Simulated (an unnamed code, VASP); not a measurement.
Two plane-wave programs on ZrF2

The input INCAR:

```
SYSTEM = ZrF2
PREC     = Accurate       ! precision mode
ENCUT    = 600            ! plane-wave cutoff, eV
EDIFF    = 1E-6           ! SCF threshold, eV
ISMEAR   = 0              ! smearing method
SIGMA    = 0.1            ! smearing width, eV
LREAL    = .False.        ! projectors in reciprocal space
LASPH    = .True.         ! aspherical terms in the spheres
NELM     = 60             ! most SCF steps
ALGO     = Normal         ! electronic algorithm
ISIF     = 3              ! what is computed and relaxed
LWAVE    = .False.        ! write WAVECAR
LCHARG   = .False.        ! write CHGCAR
GGA      = PE             ! functional
IBRION   = 2              ! ionic algorithm
NSW      = 90             ! ionic steps
EDIFFG   = -0.04          ! ionic threshold
```

The input KPOINTS:

```
Automatic mesh
0
Gamma
  6 6 4
  0 0 0
```

The input POSCAR:

```
ZrF2
1.0
    3.3168932600      0.0000000000      0.0000000000
    0.0000000000      3.3168932600      0.0000000000
    0.0000000000      0.0000000000      4.3594944000
Zr F
1 2
Direct
    0.5000000000      0.5000000000      0.0958892200
    0.0000000000      0.5000000000      0.2650738200
    0.5000000000      0.0000000000      0.2650738200
```

Input for the unnamed code:

```yaml
crystal:
  lattice:
    - [3.31689326, 0.0, 0.0]
    - [0.0, 3.31689326, 0.0]
    - [0.0, 0.0, 4.3594944]
  atoms:
    - { symbol: Zr, position: [0.5, 0.5, 0.09588922] }
    - { symbol: F, position: [0.0, 0.5, 0.26507382] }
    - { symbol: F, position: [0.5, 0.0, 0.26507382] }
basis:
  ecutwfc: 420
kpoints:
  mp_grid: { grid: [6, 6, 4] }
hamiltonian:
  xc: pbe
scf:
  occupations: { method: gaussian, width: 0.1 }
  lower_state_search: "off"
output:
  forces: true
  stress: true
  eigenvalues: true
relax:
  adjacent_minimum: "off"
  f_tol: 0.04
  max_steps: 70
  cell: { stress_tol: 0.4 }
```

Alike in both runs: task relaxation of cell and atoms; functional PBE; k mesh 6 × 6 × 4; occupations gaussian, width 0.1 eV; no spin polarisation.

|  | VASP | unnamed code |
| --- | --- | --- |
| version | VASP 6.6.1 | unnamed code |
| potentials or method | VASP PAW PBE potentials, release 64 (Zr_sv, F), cutoff 600 eV | scalar-relativistic, plane waves, PAW |
| valence electrons in the cell | 26 | 26 |

|  | VASP | unnamed code | unnamed code less VASP |
| --- | --- | --- | --- |
| gap on the k mesh at the Fermi level, each at its own relaxed structure (eV) | none | none | - |
| relaxed volume (Å³/atom) | 18.98 | 19.47 | +0.484 |
| relaxed cell length with the largest relative difference (Å) | 4.154 | 4.204 | +0.0492 |

A gap of «none» marks a metal or a gap that the smearing closes.

The k mesh is coarse, so the values compare programs but aren't converged. Noted on VASP's run: the volume moved by over 15 %.

Time and hardware:

- unnamed code: 44 s of wall time on 1 thread of an AMD EPYC 7R43 (Zen 3), started by `dft run input.yaml --threads 1 --pin off --max-ram 2048MiB --backend cpu --events-out ev --progress --plain --runs-dir out`.

Each run was timed once on a shared host, so it is rough. The unnamed code's time covers its whole relaxation, of 19 steps. The unnamed code was a development build. These times show the scale of the cost.
